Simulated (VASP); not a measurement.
Runs of VASP 6.6.1 on BP. The structure is that of space group F-43m (No. 216), or close to it. The cells are those of the table. 

| cell | gap on the mesh (eV) | pressure (GPa) |
| --- | --- | --- |
| a = 3.193, b = 3.193, c = 3.209 Å, angles 59.8, 59.8, 60.3°, 2 atoms | 1.10 | 2.6 |
| a = 3.225, b = 3.225, c = 3.209 Å, angles 60.2, 60.2, 59.7°, 2 atoms | (c) | (b) |
| a = 3.201, b = 3.201, c = 3.209 Å, angles 59.9, 59.9, 60.2°, 2 atoms | 1.19 | (a) |
| a = 3.217, b = 3.217, c = 3.209 Å, angles 60.1, 60.1, 59.8°, 2 atoms | 1.24 | 0.1 |

Alike in all rows: task single point; level PBE; potentials or basis VASP PAW PBE potentials, release 64 (B, P); no spin polarisation; k mesh 8 × 8 × 8; cutoff (eV) 500; smearing gaussian 0.05 eV.

**Question.** Estimate the missing entries.

**Answer.** (a) 1.8; (b) -0.7; (c) 1.21.

A k mesh can miss the band edges.

Time and hardware: 4 timed runs behind this (PBE single point; inputs of 2 atoms) needed 5.2 to 6.9 s of wall time each, on one MPI rank of Intel Xeon (Emerald Rapids) or Intel Xeon 8481C. Launch command: `mpirun -np 1 vasp_std > vasp.out`. The hosts were shared, so the times are rough.
